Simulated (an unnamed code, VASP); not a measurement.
## Si in VASP and in the unnamed code

```xyz
16
Lattice="-3.2837 3.2837 -3.2837 -3.2837 -3.2837 3.2837 0.0000 8.6887 8.6887" Properties=species:S:1:pos:R:3 pbc="T T T"
Si   -5.8959    5.2614    5.2614
Si   -2.6122    1.9777    1.9777
Si   -3.9552    3.9185    8.5451
Si   -3.9552    3.9185    1.9777
Si   -2.6122    7.2022    3.9185
Si   -2.6122    0.6348    3.9185
Si   -3.9552    5.2614    3.9185
Si   -0.6715    1.9777    0.6348
Si   -3.9552    0.6348    0.6348
Si   -0.6715    3.9185    3.9185
Si   -2.6122    5.2614    7.2022
Si   -2.6122    5.2614    0.6348
Si   -3.9552    1.9777   -1.3060
Si   -3.9552    1.9777    5.2614
Si   -2.6122    3.9185    5.2614
Si   -2.6122    3.9185   -1.3060
```

Alike in both runs: task single point; functional LDA; k mesh 7 × 7 × 4; occupations gaussian, width 0.15 eV; no spin polarisation.

|  | VASP | unnamed code |
| --- | --- | --- |
| version | VASP 6.6.1 | unnamed code |
| potentials or method | VASP PAW LDA potentials, release 64 (Si) | scalar-relativistic, plane waves, PAW |
| plane-wave cutoff (eV) | 500 | 420 |
| valence electrons in the cell | 64 | 64 |

```csv
,VASP,unnamed code,unnamed code less VASP
gap on the k mesh at the Fermi level (eV),none,none,-
pressure (GPa),-1.9,-1.9,-0.02
"traceless stress, the component that is largest in VASP (GPa)",0.70,0.70,0.000
rms of the force components (eV/Å),0.279,0.278,-0.0014
```

LDA's correlation is that of Perdew and Zunger in VASP and of Perdew and Wang (1992) in the unnamed code. Atom by atom the forces differ by 0.004 eV/Å (rms over components). A gap of «none» marks a metal or a gap that the smearing closes.

Time and hardware:

|  | VASP | unnamed code |
| --- | --- | --- |
| wall time | not given | 76 s |
| run on | 1 core | 2 threads |
| processor | Intel Xeon 6975P-C (Granite Rapids) | Intel Xeon Platinum 8259CL (Skylake/Cascade Lake) |
| launch command | `mpirun -np 1 vasp_std > vasp.out` | `dft run input.yaml --threads 2 --pin off --max-ram 5120MiB --backend cpu --events-out ev --progress --plain --runs-dir out` |

Each time is that of a single run on a host shared with other jobs, which can slow it. A run may also have computed things that aren't shown. The unnamed code was a development build. These times show the scale of the cost.
